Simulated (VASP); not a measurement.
# OsPd2: single point with PBE

Crystal: OsPd2.

```
Pd Os
1.0
     0.00000    3.47709    3.47709
     3.47709    0.00000    3.47709
     3.47709    3.47709    0.00000
Pd Os
4 2
Direct
  0.50000 0.50000 0.50000
  0.00000 0.50000 0.50000
  0.50000 0.50000 0.00000
  0.50000 0.00000 0.50000
  0.12500 0.12500 0.12500
  0.87500 0.87500 0.87500
```

```yaml
Program: VASP 6.6.1
Task: single point
Functional: PBE
Potentials_or_basis: VASP PAW PBE potentials, release 64 (Pd, Os)
Cutoff: 520 eV
k_mesh: 6 × 6 × 6
Occupations: methfessel-paxton, width 0.0753 eV
Spin: no spin polarisation
Dipole_correction: no
k_mesh_for_the_DOS: 9 × 9 × 9
Occupations_for_the_DOS: tetrahedron
Further_INCAR_settings: ALGO = Normal; EDIFF = 1e-06
```

```
Valence electrons inside the program's atomic spheres : Pd 9.92; Os 6.86
```

Levels at points of the mesh, in eV from the Fermi level:
```
           k point  band 25  band 26  band 27  band 28  band 29  band 30  band 31  band 32
(0.00, 0.00, 0.00)    -0.65    -0.65     0.47     0.47     0.47     0.66     0.66     1.47
```

It took 3.5 min on 1 thread of Intel Xeon 8481C (shared host), peak memory 0.27 GiB.

Caveat: spin-orbit coupling is left out, which moves the levels of the heavy elements.
